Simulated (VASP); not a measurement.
Wanted: the native input for a VASP 6.6.1 run.

```
Task                   : single point
Functional             : PBE
Potentials or basis    : VASP PAW PBE potentials, release 64 (In_d, Ga_d, N)
Cutoff                 : 520 eV
k mesh                 : 6 × 6 × 4
Occupations            : gaussian, width 0.1 eV
Spin                   : no spin polarisation
Dipole correction      : no
Further INCAR settings : ALGO = Normal; EDIFF = 1e-07; NBANDS = 26
```

The structure of InGaN2 lies in POSCAR:

```
InGaN2
1.0
    3.5189845600      0.0000000000      0.0000000000
    0.0000000000      3.5189845600      0.0000000000
    0.0000000000      0.0000000000      5.3288998800
In Ga N
1 1 2
Direct
    0.0000000000      0.0000000000      0.5000000000
    0.5000000000      0.5000000000      0.5000000000
    0.0000000000      0.0000000000      0.1208137200
    0.0000000000      0.0000000000      0.8791862800
```

The input as run:

INCAR

```
SYSTEM = InGaN2
PREC = Accurate
ENCUT = 520
EDIFF = 1E-7
ISMEAR = 0
SIGMA = 0.1
LREAL = .FALSE.
LASPH = .TRUE.
NELM = 100
ALGO = Normal
ISIF = 2
LWAVE = .FALSE.
LCHARG = .FALSE.
GGA = PE
NBANDS = 26
```

KPOINTS

```
Automatic mesh
0
G
  6 6 4
  0 0 0
```

Potentials or basis: VASP PAW PBE potentials, release 64 (In_d, Ga_d, N).

Command:

```sh
$ cat potpaw_PBE.64/In_d/POTCAR potpaw_PBE.64/Ga_d/POTCAR potpaw_PBE.64/N/POTCAR > POTCAR
$ mpirun -np 1 vasp_std > vasp.out
```

It gave:

| Item | Value |
| --- | --- |
| Pressure | 22.1 GPa |
| Largest force | 9.962 eV/Å |
| Band gap on the k mesh | zero (band 18 reaches 6.40 eV, above the bottom of band 19 at 5.08 eV) |

Caveat: spin-orbit coupling is left out, which moves the levels of the heavy elements; forces of over 1 eV/Å act on the atoms, so gaps and moduli don't describe the material at rest.

Run time: 57 s on 1 thread of Intel(R) Xeon(R) Platinum 8259CL CPU @ 2.50GHz (Skylake/Cascade Lake), with other jobs on the host, peak memory 0.2 GiB.
